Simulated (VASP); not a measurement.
B, 1 atom in the cell. It takes space group Im-3m (No. 229, cubic). The conventional cell has a = 2.338 Å, b = 2.338 Å, c = 2.338 Å, α = 90.00°, β = 90.00°, γ = 90.00°. B (site symmetry m-3m) has 14 B at 2.02 to 2.34 Å within 2.7 Å.  This cell differs from its parent crystal: volume scaled by 1.04.

| Item | Value |
| --- | --- |
| Program | VASP 6.6.1 |
| Task | single point |
| Functional | PBE |
| Potentials or basis | VASP PAW PBE potentials, release 64 (B) |
| Cutoff | 520 eV |
| k mesh | 18 × 18 × 18 |
| Occupations | fermi-dirac, width 0.08 eV |
| Spin | no spin polarisation |
| Dipole correction | no |
| Further INCAR settings | ALGO = Normal; EDIFF = 1e-06; NBANDS = 8 |

Potentials or basis: VASP PAW PBE potentials, release 64 (B).

Command:

```sh
$ cat potpaw_PBE.64/B/POTCAR > POTCAR
$ mpirun -np 1 vasp_std > vasp.out
```

Hardware: 1 thread of Intel Xeon 6975P-C (shared host).

Problem. How long does it take, and how much memory?

Solution. Run time: 6.5 s on 1 thread of Intel Xeon 6975P-C (shared host), peak memory 0.11 GiB. Counts: scf iterations 9, k points 195.
